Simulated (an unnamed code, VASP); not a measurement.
CuO: VASP beside the unnamed code

```
Cu O
1.0
     3.42205    0.00000    4.26046
     0.00000    3.42205    4.26046
     0.00000    0.00000    8.52092
Cu O
4 4
Direct
  0.00000 0.50000 0.75000
  0.50000 0.00000 0.00000
  0.00000 0.50000 0.25000
  0.50000 0.00000 0.50000
  0.00000 0.00000 0.12500
  0.00000 0.00000 0.37500
  0.00000 0.00000 0.62500
  0.00000 0.00000 0.87500
```

Alike in both runs: task single point; functional LDA; k mesh 6 × 6 × 6; occupations gaussian, width 0.05 eV; collinear spin; Hubbard terms Cu d U = 8.0 eV.

```csv
,VASP,unnamed code
version,VASP 6.6.1,unnamed code
potentials or method,"VASP PAW LDA potentials, release 64 (Cu, O)","scalar-relativistic, plane waves, PAW"
plane-wave cutoff (eV),600,420
valence electrons in the cell,68,100
```

```tsv
	VASP	unnamed code	unnamed code less VASP
gap on the k mesh at the Fermi level (eV)	none	none	-
pressure (GPa)	-14.8	-8.9	+5.85
net moment per atom (μB)	0.26	0.15	-0.104
size of the moment on the site where the two differ most (μB)	0.32	0.15	-0.166
```

The net moments are unlike, so the other rows may belong to different states. LDA's correlation is that of Perdew and Zunger in VASP and of Perdew and Wang (1992) in the unnamed code. Site moments also hang on the region over which each program counts them. The programs project onto different local orbitals, so the same U acts differently, and such runs can settle in different states. A gap of «none» marks a metal or a gap that the smearing closes. VASP's potentials hold 68 valence electrons a cell and the unnamed code's 100, so a difference there can come from the potentials and not from the codes. The unnamed code's warnings: filled band counts differ across k points, specified occupation not kept.

Time and hardware:

|  | VASP | unnamed code |
| --- | --- | --- |
| wall time | not given | 21 s |
| run on | 1 core | 4 threads |
| processor | Intel Xeon 8259CL | Intel Xeon Platinum 8259CL (Skylake/Cascade Lake) |
| launch command | `mpirun -np 1 vasp_std > vasp.out` | `dft run input.yaml --threads 4 --pin off --max-ram 6144MiB --backend cpu --events-out ev --progress --plain --runs-dir out` |

Each run was timed once on a shared host, so it is rough. A time includes anything else that the run computed. The unnamed code was a development build. These times show the scale of the cost.
